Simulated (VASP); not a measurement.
# Ti6Si16Ge (a cell with a defect) in VASP: notebook

Runs on Ti6Si16Ge (a cell with a defect). Level: PBE. Tasks: single point.

Everything below comes from runs of VASP 6.6.1. Logs are shortened: lines on timing, memory, paths and dates and some standing lists are left out, and cuts for length are marked.

## (1) The cell of the first run

The cell holds a defect, 23 atoms: a = 6.013 Å, b = 9.940 Å, c = 9.586 Å, α = 76.01°, β = 53.32°, γ = 50.67°.

## (2) Single point, PBE

The input, INCAR:

```
PREC     = Accurate       # precision mode
ENCUT    = 410            # plane-wave cutoff, eV
EDIFF    = 1E-6           # SCF threshold, eV
ISMEAR   = -1             # smearing method
SIGMA    = 0.5            # smearing width, eV
LREAL    = F              # projectors in reciprocal space
LASPH    = T              # aspherical terms in the spheres
NELM     = 120            # most SCF steps
ALGO     = Normal         # electronic algorithm
ISIF     = 2              # what is computed and relaxed
LWAVE    = F              # write WAVECAR
LCHARG   = T              # write CHGCAR
GGA      = PE             # functional
LELF     = T              # ELF
LVHAR    = T            
NBANDS   = 92             # bands
GGA_COMPAT= F
```

The input, KPOINTS:

```
regular mesh
0
Gamma
  5 3 3
```

The input, POSCAR:

```
Ti6Si16Ge
1.0
    0.0000000000      4.1490619400      4.3519393600
    4.7998678200      0.0000000000      8.7038787200
    4.7998678200      8.2981238800      0.0000000000
Ge Si Ti
1 16 6
Direct
    0.4789153017      0.2610129026      0.2599152009
    0.8376245136      0.0890006800      0.4298641092
    0.1232429436      0.4300216669      0.0889386668
    0.0907931369      0.2024735722      0.0512671916
    0.4009382586      0.0513229829      0.2029306850
    0.8614626070      0.0740260951      0.9006279027
    0.1962749866      0.4154193772      0.5891649439
    0.0867463748      0.1984959138      0.5599715955
    0.4189148407      0.0410656224      0.7047586925
    0.7927029611      0.5894182490      0.4154602097
    0.1877047976      0.9008253205      0.0739210122
    0.0879336687      0.7049056489      0.0409562380
    0.3941627244      0.5606664595      0.1983296179
    0.8444849419      0.5797549650      0.9190262867
    0.1564360805      0.9191829988      0.5797531761
    0.1019143620      0.6995908349      0.5368456920
    0.4238896852      0.5368843526      0.6995931728
    0.4937199505      0.2486586808      0.7589074932
    0.7484509309      0.3757258986      0.8746492730
    0.4897152560      0.7590352240      0.2485631720
    0.7493423091      0.8747585409      0.3757008472
    0.5109379014      0.7442279109      0.7441085008
    0.7474894932      0.8759396507      0.8759415031
```

Potentials or basis: VASP PAW PBE potentials, release 64 (Ge_d, Si, Ti_sv).

The run is started by

```sh
$ cat potpaw_PBE.64/Ge_d/POTCAR potpaw_PBE.64/Si/POTCAR potpaw_PBE.64/Ti_sv/POTCAR > POTCAR
$ mpirun -np 1 vasp_std > vasp.out
```

OUTCAR:

```text
PREC = Accurate
   ENCUT = 410
   EDIFF = 1E-6
   ISMEAR = -1
   LREAL = F
   LASPH = T
   NELM = 120
   ISIF = 2
   GGA = PE

 ion  position               nearest neighbor table
   1  0.479  0.261  0.260-   4 2.63   5 2.64  13 2.66   8 2.67   7 2.80  10 2.80   3 2.90   2 2.90
                             6 2.97  11 2.97
   2  0.838  0.089  0.430-   5 2.52   9 2.55  15 2.57  18 2.69   7 2.69  21 2.72  20 2.73   1 2.90
                            11 3.01
   3  0.123  0.430  0.089-   4 2.51  12 2.55  14 2.57  20 2.69  10 2.69  19 2.72  18 2.73   1 2.90
                             6 3.01
   4  0.091  0.202  0.051-   3 2.51   5 2.55  18 2.57   1 2.63  11 2.65  23 2.72   9 2.87  19 2.89
                            13 2.95
   5  0.401  0.051  0.203-   2 2.52   4 2.55  20 2.57   1 2.64   6 2.65  23 2.73  12 2.87  21 2.88
                             8 2.94
   6  0.861  0.074  0.901-   9 2.50  23 2.56  19 2.60   5 2.65  15 2.70  18 2.71  22 2.72  11 2.79
                             1 2.97   8 2.99   3 3.01
   7  0.196  0.415  0.589-  16 2.48  19 2.63  18 2.65   2 2.69  14 2.70   8 2.73  22 2.80   1 2.80
                            17 2.98  10 3.13
   8  0.087  0.198  0.560-  15 2.51   9 2.58  18 2.59  19 2.65   1 2.67  21 2.73   7 2.73  17 2.79
                             5 2.94   6 2.99
   9  0.419  0.041  0.705-   6 2.50   2 2.55   8 2.58  18 2.59  22 2.61  21 2.74  19 2.78  23 2.78
[... 15 lines left out ...]
  17  0.424  0.537  0.700-  10 2.48  14 2.56  18 2.58  22 2.60  16 2.69   8 2.79  19 2.80  23 2.81
                            12 2.84   7 2.98
  18  0.494  0.249  0.759-   4 2.57  17 2.58   8 2.59   9 2.59   7 2.65   2 2.69   6 2.71  14 2.72
                             3 2.73  15 2.75
  19  0.748  0.376  0.875-   6 2.60  14 2.61   7 2.63   8 2.65   3 2.72  13 2.73  12 2.74   9 2.78
                            17 2.80   4 2.89
  20  0.490  0.759  0.249-   5 2.57  13 2.58  16 2.59  12 2.59  10 2.65   3 2.69  11 2.71  15 2.73
                             2 2.73  14 2.75
  21  0.749  0.875  0.376-  11 2.60  15 2.61  10 2.63  13 2.65   2 2.72   8 2.73   9 2.74  12 2.78
                            16 2.80   5 2.88
  22  0.511  0.744  0.744-  17 2.60  16 2.60   9 2.61  12 2.61   6 2.72  11 2.72  10 2.80   7 2.80
                            15 2.84  14 2.84
  23  0.747  0.876  0.876-   6 2.56  11 2.56  14 2.59  15 2.59   4 2.72   5 2.73  12 2.78   9 2.78
                            17 2.81  16 2.82

  LATTYP: Found a base centered monoclinic cell.
 ALAT       =    12.0256544396
 B/A-ratio  =     0.7982713696
 C/A-ratio  =     0.5000000000
 COS(beta)  =    -0.0477030719

  Lattice vectors:

 A1 = (   4.7998678200,   4.1490619400,  -4.3519393600)
 A2 = (  -4.7998678200,   4.1490619400,  -4.3519393600)
 A3 = (   0.0000000000,   4.1490619400,   4.3519393600)

Analysis of symmetry for initial positions (statically):
=====================================================================
 Subroutine PRICEL returns:
 Original cell was already a primitive cell.

 Routine SETGRP: Setting up the symmetry group for a
 base centered monoclinic supercell.

 Subroutine GETGRP returns: Found  1 space group operations
 (whereof  1 operations were pure point group operations)
 out of a pool of  4 trial point group operations.

The static configuration has the point symmetry C_1 .

Analysis of symmetry for dynamics (positions and initial velocities):
=====================================================================
 Subroutine PRICEL returns:
 Original cell was already a primitive cell.

 Routine SETGRP: Setting up the symmetry group for a
 base centered monoclinic supercell.

 Subroutine GETGRP returns: Found  1 space group operations
 (whereof  1 operations were pure point group operations)
 out of a pool of  4 trial point group operations.

The dynamic configuration has the point symmetry C_1 .

 Subroutine INISYM returns: Found  1 space group operations
 (whereof  1 operations are pure point group operations),
 and found     1 'primitive' translations

----------------------------------------------------------------------------------------

                                     Primitive cell

  volume of cell :     346.6746

  direct lattice vectors                    reciprocal lattice vectors
     0.000000000  4.149061940  4.351939360    -0.208339070  0.120509167  0.114891307
     4.799867820  0.000000000  8.703878720     0.104169535 -0.060254584  0.057445653
     4.799867820  8.298123880  0.000000000     0.104169535  0.060254584 -0.057445653

  length of vectors
     6.012827220  9.939629564  9.586323123     0.266697657  0.133348828  0.133348828

[... 75 lines left out ...]
|           W    W   A  A   R    R  NN   N  II  NN   N  G    G  !!!           |
|           W    W  A    A  R    R  N N  N  II  N N  N  G       !!!           |
|           W WW W  AAAAAA  RRRRR   N  N N  II  N  N N  G  GGG   !            |
|           WW  WW  A    A  R   R   N   NN  II  N   NN  G    G                |
|           W    W  A    A  R    R  N    N  II  N    N   GGGG   !!!           |
|                                                                             |
|     Your reciprocal lattice and k-lattice belong to different lattice       |
|     classes:                                                                |
|                                                                             |
|        The reciprocal lattice is base-centered monoclinic,                  |
|        whereas your k-lattice is triclinic.                                 |
|                                                                             |
|     Results are often still useful ...                                      |
|                                                                             |
 -----------------------------------------------------------------------------

 WARNING: IBZKPT: internal override: KBLOWUP is changed to .FALSE.
      ... skipping the blow-up phase ...

 Subroutine IBZKPT returns following result:
 ===========================================

 Found     23 irreducible k-points:

 Following reciprocal coordinates:
            Coordinates               Weight
  0.000000  0.000000  0.000000      1.000000
  0.200000  0.000000  0.000000      2.000000
  0.400000 -0.000000 -0.000000      2.000000
  0.000000  0.333333  0.000000      2.000000
  0.200000  0.333333  0.000000      2.000000
  0.400000  0.333333  0.000000      2.000000
[... 15 lines left out ...]
 -0.400000 -0.333333  0.333333      2.000000
 -0.200000 -0.333333  0.333333      2.000000
   k-points           NKPTS =     23   k-points in BZ     NKDIM =     23   number of bands    NBANDS=     92
   number of dos      NEDOS =    301   number of ions     NIONS =     23
   total plane-waves  NPLWV = 179200
   dimension x,y,z NGX =    40 NGY =   70 NGZ =   64
   dimension x,y,z NGXF=    80 NGYF=  140 NGZF=  128
   ions per type =               1  16   6
   NGX,Y,Z   is equivalent  to a cutoff of  11.06, 11.71, 11.10 a.u.
   NGXF,Y,Z  is equivalent  to a cutoff of  22.12, 23.42, 22.20 a.u.
 SYSTEM =  unknown system
   PREC   = accura    normal or accurate (medium, high low for compatibility)
   ISTART =      0    job   : 0-new  1-cont  2-samecut
   ICHARG =      2    charge: 1-file 2-atom 10-const
   ISPIN  =      1    spin polarized calculation?
   LNONCOLLINEAR =      F non collinear calculations
   LSORBIT =      F    spin-orbit coupling
   LASPH  =      T    aspherical Exc in radial PAW
   ENCUT  =  410.0 eV  30.13 Ry    5.49 a.u.   9.93 16.41 15.83*2*pi/ulx,y,z
   NELM   =    120;   NELMIN=  2; NELMDL= -5     # of ELM steps
   EDIFF  = 0.1E-05   stopping-criterion for ELM
   LREAL  =      F    real-space projection
   EDIFFG = 0.1E-04   stopping-criterion for IOM
   NSW    =      0    number of steps for IOM
   IBRION =     -1    ionic relax: 0-MD 1-quasi-New 2-CG
   NFREE  =      0    steps in history (QN), initial steepest desc. (CG)
   ISIF   =      2    stress and relaxation
   ISYM   =      2    0-nonsym 1-usesym 2-fastsym
   POTIM  = 0.5000    time-step for ionic-motion
   TEBEG  =    0.0;   TEEND  =   0.0 temperature during run
   PSTRESS=    0.0 pullay stress
   NELECT =     150.0000    total number of electrons
   NUPDOWN=      -1.0000    fix difference up-down
   EMIN   =  10.00;   EMAX   =-10.00  energy-range for DOS
   EFERMI =   0.00;   METHOD = LEGACY
   ISMEAR =    -1;   SIGMA  =   0.50  broadening in eV -4-tet -1-fermi 0-gaus
   EFERMI_NEDOS =   21; number of points for ismear=-14 and -15
   IALGO  =     38    algorithm
   IMIX   =      4    mixing-type and parameters
     AMIX     =   0.40;   BMIX     =  1.00
     AMIX_MAG =   1.60;   BMIX_MAG =  1.00
  volume/ion in A,a.u.               =      15.07       101.72
  Fermi-wavevector in a.u.,A,eV,Ry     =   1.238220  2.339897 20.860309  1.533189
  Thomas-Fermi vector in A             =   2.372755
   LORBIT       =      0    0 simple, 1 ext, 2 COOP (PROOUT), +10 PAW based schemes
   GGA     = PE    functional components
   LHFCALC =     F    Hartree Fock is set to
   AEXX    =    0.0000 exact exchange contribution
   IVDW    =     0    specifies the selected vdW correction
   LEPSILON=     F    determine dielectric tensor
   LRPA    =     F    only Hartree local field effects (RPA)
 non-spin polarized calculation
  energy-cutoff  :      410.00
  volume of cell :      346.67
 maximum number of plane-waves:      6551
   NGX = 19   NGY = 33   NGZ = 31

 number of electron     149.9999996 magnetization

 Free energy of the ion-electron system (eV)
  ---------------------------------------------------
  ext. energy  EPLUGINS =         0.00000000
  ---------------------------------------------------
  free energy    TOTEN  =      -148.56017024 eV

  energy without entropy =     -138.83088092  energy(sigma->0) =     -143.69552558

 E-fermi :   9.4701     XC(G=0): -11.3260

 val. band max:        9.4502313079   @ k =  -0.0000  -0.3333   0.3333
 cond. band min:       9.4708086787   @ k =  -0.2000   0.3333   0.3333
 fundamental gap:      0.0205773708
 Fermi energy:         9.4701442971

 k-point     1 :       0.0000    0.0000    0.0000
  band No.  band energies     occupation
      1     -47.0584      2.00000
      2     -47.0436      2.00000
      3     -47.0407      2.00000
      4     -46.9797      2.00000
      5     -46.8933      2.00000
      6     -46.8924      2.00000
[... 2059 lines left out ...]
     86      11.1640      0.06537
     87      11.3890      0.04217
 [bands above 87 left out]

------------------------ aborting loop because EDIFF is reached ----------------------------------------

  FORCE on cell =-STRESS in cart. coord.  units (eV):
  Direction    XX          YY          ZZ          XY          YZ          ZX
  --------------------------------------------------------------------------------------
  -------------------------------------------------------------------------------------
  Total       -1.1226662      2.4107595      4.6705212     -0.0102332     -2.2654602      0.0158883
  in kB       -5.1884688     11.1414689     21.5850921     -0.0472934    -10.4699593      0.0734289
  external PRESSURE =       9.1793641 kB  Pullay stress =       0.0000000 kB

 VOLUME and BASIS-vectors are now :
 -----------------------------------------------------------------------------
  energy-cutoff  :      410.00
  volume of cell :      346.67
      direct lattice vectors                 reciprocal lattice vectors
     0.000000000  4.149061940  4.351939360    -0.208339070  0.120509167  0.114891307
     4.799867820  0.000000000  8.703878720     0.104169535 -0.060254584  0.057445653
     4.799867820  8.298123880  0.000000000     0.104169535  0.060254584 -0.057445653

 POSITION                                       TOTAL-FORCE (eV/Angst)
 -----------------------------------------------------------------------------------
      2.50039      4.14386      4.35604         0.006346      0.000298     -0.000763
      2.49048      7.04242      4.41994         0.000529      0.001023     -0.001368
      2.49094      1.24937      4.27920         0.000253     -0.001409      0.001896
      1.21792      0.80213      2.15743        -0.001155      0.003194      0.000351
      1.22038      3.34746      2.19157        -0.001305     -0.003748     -0.000504
      4.67821     11.04778      4.39335         0.001933      0.003157      0.001381
[... 15 lines left out ...]
      7.14382      8.29462      8.70124         0.002118     -0.000021     -0.000528
      8.40880     10.37005     10.87710        -0.001229      0.000049     -0.000276
 -----------------------------------------------------------------------------------
    total drift:                                0.000183      0.000023     -0.000171

  FREE ENERGIE OF THE ION-ELECTRON SYSTEM (eV)
  ---------------------------------------------------
  free  energy   TOTEN  =      -148.5601702449 eV

  energy  without entropy=     -138.8308809233  energy(sigma->0) =     -143.69552558
```

Run time: 58 min. Hardware: 1 thread of Intel Xeon Platinum 8488C (Sapphire Rapids), shared host; peak memory 0.65 GiB.

What came out:

| Quantity | Value |
| --- | --- |
| Free energy | -148.5602 eV |
| Pressure | 0.9 GPa |
| Largest force | 0.006 eV/Å |
| Band gap on the k mesh | zero (bands 75 and 76 overlap by 0.58 eV) |

Forces on the atoms (eV/Å):
```
Ge   0.006  0.000 -0.001
Si   0.001  0.001 -0.001
Si   0.000 -0.001  0.002
Si  -0.001  0.003  0.000
Si  -0.001 -0.004 -0.001
Si   0.002  0.003  0.001
Si  -0.002  0.002  0.005
Si   0.000  0.000 -0.002
Si  -0.001 -0.002 -0.001
Si  -0.003 -0.001 -0.005
Si   0.003 -0.004 -0.002
Si  -0.001  0.002  0.001
Si   0.000  0.000  0.002
Si   0.001  0.003 -0.001
Si   0.001 -0.002  0.002
Si   0.002  0.003  0.002
Si   0.002 -0.003 -0.003
Ti  -0.004 -0.003  0.002
Ti   0.000  0.002 -0.003
Ti  -0.004  0.002 -0.001
Ti   0.000 -0.001  0.004
Ti   0.002  0.000 -0.001
Ti  -0.001  0.000  0.000
```

Caveat: so wide a smearing shifts energies and pressures.

## (3) Single point, PBE

The input, INCAR:

```
ALGO = Normal
EDIFF = 1E-6
ENCUT = 410
GGA = PE
GGA_COMPAT = False
ISIF = 2
ISMEAR = -1
LASPH = True
LCHARG = False
LREAL = False
LWAVE = False
NBANDS = 92
NELM = 120
PREC = Accurate
SIGMA = 0.5
```

The input, KPOINTS:

```
k-points
0
Gamma
  5 3 3
```

The input, POSCAR:

```
Ti6Si16Ge
1.0
    0.0000000000      4.1490619400      4.3519393600
    4.7998678200      0.0000000000      8.7038787200
    4.7998678200      8.2981238800      0.0000000000
Ge Si Ti
1 16 6
Direct
    0.7699506486      0.3650402185      0.3650211546
    0.8517021207      0.0650641008      0.4284014376
    0.1611281358      0.4262395372      0.0661484604
    0.0509833582      0.2088866161      0.0375037184
    0.4537888877      0.0355570157      0.2116445893
    0.8232601705      0.0879059923      0.9275120287
    0.1584587096      0.4216683531      0.5758208233
    0.1233230692      0.1951906583      0.5380191547
    0.4026405278      0.0450074454      0.7077420989
    0.8465340815      0.5734921896      0.4250400848
    0.1452247497      0.9249258107      0.0903924097
    0.0902709095      0.7055843580      0.0475229492
    0.4091568833      0.5357556239      0.1972724237
    0.8278240731      0.5838366773      0.9225108882
    0.1583372540      0.9202896686      0.5860431178
    0.0592197921      0.7239381545      0.5533171342
    0.3855759983      0.5508516691      0.7262098244
    0.4985526667      0.2490960930      0.7522966445
    0.7534041167      0.3761584114      0.8680738813
    0.4973520451      0.7500046353      0.2515812083
    0.7568517826      0.8658707170      0.3786814038
    0.4993354783      0.7488633468      0.7513849349
    0.7358058297      0.8806935903      0.8830740437
```

Potentials or basis: VASP PAW PBE potentials, release 64 (Ge_d, Si, Ti_sv).

The run is started by

```sh
$ cat potpaw_PBE.64/Ge_d/POTCAR potpaw_PBE.64/Si/POTCAR potpaw_PBE.64/Ti_sv/POTCAR > POTCAR
$ mpirun -np 1 vasp_std > vasp.out
```

Run time: 67 min. Hardware: 1 thread of Intel Xeon 8259CL, shared host; peak memory 0.66 GiB.

It converged, with:

| Quantity | Value |
| --- | --- |
| Free energy | -148.5601 eV |
| Pressure | 0.9 GPa |
| Largest force | 0.009 eV/Å |
| Band gap on the k mesh | zero (bands 75 and 76 overlap by 0.58 eV) |

Forces on the atoms (eV/Å):
```
Ge  -0.002  0.004 -0.001
Si   0.004  0.006 -0.001
Si   0.003 -0.002  0.001
Si   0.004 -0.003 -0.001
Si   0.006  0.006  0.000
Si  -0.004  0.002  0.004
Si   0.003  0.001  0.002
Si  -0.004  0.002 -0.007
Si  -0.001 -0.001  0.001
Si   0.001  0.001 -0.002
Si  -0.003 -0.006  0.001
Si  -0.001 -0.004  0.000
Si  -0.003 -0.001  0.004
Si  -0.003 -0.002  0.001
Si   0.000  0.003  0.001
Si   0.000  0.001  0.002
Si   0.001 -0.001 -0.005
Ti   0.003 -0.003 -0.004
Ti   0.007  0.001 -0.001
Ti   0.001  0.001  0.002
Ti  -0.002 -0.005  0.002
Ti  -0.002 -0.002  0.002
Ti  -0.008  0.000  0.001
```

Stress tensor (GPa, compression positive):
```
-0.50  0.07 -0.02
 0.07  1.09 -1.04
-0.02 -1.04  2.15
```

Levels at points of the mesh, in eV from the Fermi level:
| k point | band 71 | band 72 | band 73 | band 74 | band 75 | band 76 | band 77 | band 78 | band 79 | band 80 |
| --- | --- | --- | --- | --- | --- | --- | --- | --- | --- | --- |
| (0.00, 0.00, 0.00) | -0.66 | -0.52 | -0.22 | -0.10 | -0.07 | 0.01 | 0.31 | 0.46 | 0.48 | 0.91 |

Caveat: so wide a smearing shifts energies and pressures.
